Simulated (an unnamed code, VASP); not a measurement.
## HC18O: VASP beside the unnamed code

```xyz
20
Lattice="7.3980 0.0000 0.0000 -3.6990 6.4069 0.0000 0.0000 0.0000 11.0000" Properties=species:S:1:pos:R:3 pbc="T T T"
C     0.0205    0.0343    0.9382
C     1.2455    0.7189    0.8735
C    -1.1990    2.1397    0.8539
C     0.0208    2.8274    0.9120
C    -2.4190    4.2672    0.9383
C    -1.2303    4.9907    0.9429
C     2.4848    0.0037    0.9079
C     3.7193    0.7141    0.8980
C     1.2401    2.1397    0.8545
C     2.4840    2.8553    0.8841
C     0.0208    4.2721    1.2801
C     1.2710    4.9912    0.9416
C     4.9539    0.0040    0.9073
C     6.1935    0.7191    0.8732
C     3.7195    2.1485    0.8902
C     4.9551    2.8553    0.8847
C     2.4599    4.2674    0.9382
C     3.7194    4.9886    1.2127
O     0.0227    4.4181    2.6553
H    -3.6796    4.9843    2.3435
```

Alike in both runs: functional PBEsol; k mesh 2 × 2 × 1; occupations gaussian, width 0.02 eV; collinear spin.

The unnamed code relaxed the structure, and its values are those at the end. VASP's run is a single point on that final structure, the one shown.

|  | VASP | unnamed code |
| --- | --- | --- |
| version | VASP 6.6.1 | unnamed code |
| potentials or method | VASP PAW PBE potentials, release 64 (C, O, H) | scalar-relativistic, plane waves, PAW |
| plane-wave cutoff (eV) | 520 | 420 |
| valence electrons in the cell | 79 | 79 |

The unnamed code gave:

```
rms of the force components (eV/Å)                            : 0.007
net moment per atom (μB)                                      : 0.02
size of the moment on the site where the two differ most (μB) : 0.04
```

Task: Which values does VASP return?

Result: rms of the force components (eV/Å): 0.046; net moment per atom (μB): 0.03; size of the moment on the site where the two differ most (μB): 0.06.

VASP's potentials were made for PBE, not for PBEsol, and the unnamed code warns of the same on its side. Site moments also hang on the region over which each program counts them.

The k mesh is coarse, so the values compare programs but aren't converged.

Cost of the runs:

- unnamed code: 268 s of wall time on 2 threads of an AMD EPYC (Zen 3), started by `dft run input.yaml --threads 2 --pin off --max-ram 5120MiB --backend cpu --events-out ev --progress --plain --runs-dir out`.

Each time is that of a single run on a host shared with other jobs, which can slow it. The unnamed code's time covers its whole relaxation, of 12 steps. The unnamed code was a development build.
